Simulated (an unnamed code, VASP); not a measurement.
LiSi2 in VASP and in the unnamed code

```xyz
3
Lattice="1.8913 1.0919 4.4488 -1.8913 1.0919 4.4488 0.0000 -2.1839 4.4488" Properties=species:S:1:pos:R:3 pbc="T T T"
Li    0.0000    0.0000    0.0000
Si    0.0000    0.0000    2.6707
Si    0.0000    0.0000   10.6755
```

Change from the starting cell: the structure that the rattled marcasite type (Pnnm, No. 58) fell into.

Alike in both runs: functional PBE; k mesh 12 × 12 × 12; occupations gaussian, width 0.1 eV; no spin polarisation.

The unnamed code relaxed the structure, and its values are those at the end. VASP's run is a single point on that final structure, the one shown.

```csv
,VASP,unnamed code
version,VASP 6.6.1,unnamed code
potentials or method,"VASP PAW PBE potentials, release 64 (Li_sv, Si)","scalar-relativistic, plane waves, PAW"
plane-wave cutoff (eV),520,420
valence electrons in the cell,11,11
```

|  | VASP | unnamed code | unnamed code less VASP |
| --- | --- | --- | --- |
| gap on the k mesh at the Fermi level (eV) | none | none | - |
| rms of the force components (eV/Å) | 0.004 | 0.001 | -0.0027 |

A gap of «none» marks a metal or a gap that the smearing closes.

Noted on VASP's run: the cutoff is under 1.25 times that of the potentials, so the pressure is a little rough.

Run times:

|  | VASP | unnamed code |
| --- | --- | --- |
| wall time | not given | 28 s |
| run on | 1 core | 1 thread |
| processor | Intel Xeon 8259CL | Arm Neoverse V1 |
| launch command | `mpirun -np 1 vasp_std > vasp.out` | `dft run input.yaml --threads 1 --pin off --max-ram 2560MiB --backend cpu --events-out ev --progress --plain --runs-dir out` |

Each time is that of a single run on a host shared with other jobs, which can slow it. The unnamed code's time covers its whole relaxation, of 4 steps. The unnamed code was a development build.
